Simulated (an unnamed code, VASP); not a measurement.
# Two plane-wave programs on Cu

INCAR

```
SYSTEM = Cu
  PREC = Accurate
  ENCUT = 520
  EDIFF = 1E-7
  ISMEAR = 0
  SIGMA = 0.01
  LREAL = .FALSE.
  LASPH = .TRUE.
  NELM = 100
  ALGO = Normal
  ISIF = 2
  LWAVE = .FALSE.
  LCHARG = .TRUE.
  LELF = .TRUE.
  LVHAR = .TRUE.
  NBANDS = 12
```

KPOINTS

```
regular mesh
0
G
  15 15 15
  0 0 0
```

Contents of POSCAR:

```
Cu
1.0
    0.0000000000      1.7588202533      1.7588202533
    1.7588202533      0.0000000000      1.7588202533
    1.7588202533      1.7588202533      0.0000000000
Cu
1
Direct
    0.0000000000      0.0000000000      0.0000000000
```

Input for the unnamed code:

```yaml
crystal:
  lattice:
    - [0.0, 1.7588202533, 1.7588202533]
    - [1.7588202533, 0.0, 1.7588202533]
    - [1.7588202533, 1.7588202533, 0.0]
  atoms:
    - { symbol: Cu, position: [0.0, 0.0, 0.0] }
hamiltonian:
  xc: lda
  pseudopotentials:
    kind: paw
    paw:
      Cu: "pseudopotentials/Cu.paw"
basis:
  ecutwfc: 420
  fft_grid_basis: typed
kpoints:
  mp_grid: { grid: [15, 15, 15], shift: [0, 0, 0] }
magnetization:
  spin_polarized: false
scf:
  occupations: { method: gaussian, width: 0.01 }
  lower_state_search: "off"
output:
  stress: true
  write_density: true
  write_potential: true
  elf: true
  volumetric_format: npy
```

Alike in both runs: task single point; functional LDA; k mesh 15 × 15 × 15; occupations gaussian, width 0.01 eV; no spin polarisation.

```csv
,VASP,unnamed code
version,VASP 6.6.1,unnamed code
potentials or method,"VASP PAW LDA potentials, release 64 (Cu), cutoff 520 eV","plane waves (420 eV) with PAW, scalar-relativistic"
valence electrons in the cell,11,19
```

```tsv
	VASP	unnamed code	unnamed code less VASP
pressure (GPa)	0.7	-0.1	-0.85
```

LDA's correlation is that of Perdew and Zunger in VASP and of Perdew and Wang (1992) in the unnamed code. VASP's potentials hold 11 valence electrons a cell and the unnamed code's 19, so a difference there can come from the potentials and not from the codes.

Time and hardware:

|  | unnamed code | VASP |
| --- | --- | --- |
| wall time | 1.6 s | not given |
| run on | 2 threads | 1 core |
| processor | Arm Neoverse N1 | Intel Xeon 6975P-C |
| launch command | `dft run input.yaml --threads 2 --pin off --max-ram 5120MiB --backend cpu --events-out ev --progress --plain --runs-dir out` | `mpirun -np 1 vasp_std > vasp.out` |

Each run was timed once on a shared host, so it is rough. A run may also have computed things that aren't shown. The unnamed code was a development build.
